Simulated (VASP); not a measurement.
Rh6N, 14 atoms in the cell. The cell holds a slab with vacuum, 14 atoms: a = 5.365 Å, b = 5.365 Å, c = 22.487 Å, α = 90.00°, β = 90.00°, γ = 90.00°. 

| Property | Result |
| --- | --- |
| Program | VASP 6.6.1 |
| Task | single point |
| Functional | PBE |
| Dispersion | D3(BJ) |
| Potentials or basis | VASP PAW PBE potentials, release 64 (Rh_pv, N) |
| Cutoff | 520 eV |
| k mesh | 5 × 5 × 1 |
| Occupations | gaussian, width 0.1 eV |
| Spin | no spin polarisation |
| Dipole correction | yes |
| Further INCAR settings | ALGO = Normal; EDIFF = 1e-07; NBANDS = 108 |

Potentials or basis: VASP PAW PBE potentials, release 64 (Rh_pv, N).

The run is started by

```sh
$ cat potpaw_PBE.64/Rh_pv/POTCAR potpaw_PBE.64/N/POTCAR > POTCAR
$ mpirun -np 1 vasp_std > vasp.out
```

Hardware: 1 thread of Intel Xeon 8259CL, on a shared host.

How long does it take, and how much memory?

Wall time 58 min on 1 thread of Intel Xeon 8259CL, with other jobs on the host, peak memory 0.83 GiB. Counts: scf iterations 31, k points 9.
